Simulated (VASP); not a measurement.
Here is a VASP 6.6.1 calculation.

File POSCAR:

```
SiNi
1.0
    4.4967800000      0.0000000000      0.0000000000
    0.0000000000      4.4967800000      0.0000000000
    0.0000000000      0.0000000000      4.4967800000
Si Ni
4 4
Direct
    0.8601000000      0.8601000000      0.8601000000
    0.6399000000      0.1399000000      0.3601000000
    0.3601000000      0.6399000000      0.1399000000
    0.1399000000      0.3601000000      0.6399000000
    0.1470000000      0.1470000000      0.1470000000
    0.3530000000      0.8530000000      0.6470000000
    0.6470000000      0.3530000000      0.8530000000
    0.8530000000      0.6470000000      0.3530000000
```

Contents of INCAR.step1:

```
PREC = Accurate ; ENCUT = 600
ISMEAR = 0 ; SIGMA = 0.1
LREAL = F ; LASPH = T
NELM = 100 ; GGA = PE
ALGO = Normal ; EDIFF = 1E-4
LWAVE = T ; LCHARG = F
```

INCAR.step2

```
PREC = Accurate ; ENCUT = 600
EDIFF = 1E-6 ; ISMEAR = 0
SIGMA = 0.1 ; LREAL = F
LASPH = T ; NELM = 100
ALGO = Normal ; ISIF = 3
LWAVE = F ; LCHARG = F
METAGGA = R2SCAN ; LMIXTAU = T
IBRION = 2 ; NSW = 90
EDIFFG = -0.04 ; ISTART = 1
```

KPOINTS

```
Automatic mesh
0
Gamma
  4 4 4
```

Potentials or basis: VASP PAW PBE potentials, release 64 (Si, Ni).

Command:

```console
$ cat potpaw_PBE.64/Si/POTCAR potpaw_PBE.64/Ni/POTCAR > POTCAR
$ cp INCAR.step1 INCAR
$ mpirun -np 1 vasp_std > vasp.out
$ cp INCAR.step2 INCAR
$ mpirun -np 1 vasp_std > vasp.out
```

(1) Estimate the relaxed cell.

(2) Predict the relaxed volume.

(3) Estimate the space group after relaxing (to 0.1 Å).

Answers

(1) a = 4.463 Å, b = 4.463 Å, c = 4.463 Å, α = 90.00°, β = 90.00°, γ = 90.00°.

(2) 11.11 Å³/atom.

(3) P2_13 (No. 198).

Caveat: the PAW data sets were made with another functional, which shifts forces and pressure a little.

Timing: the r2SCAN cell relaxation behind this (8 atoms in its input) needed 6.3 min of wall time on one MPI rank of Intel Xeon 6975P-C (Granite Rapids). The host was shared with other jobs, which can slow a run.
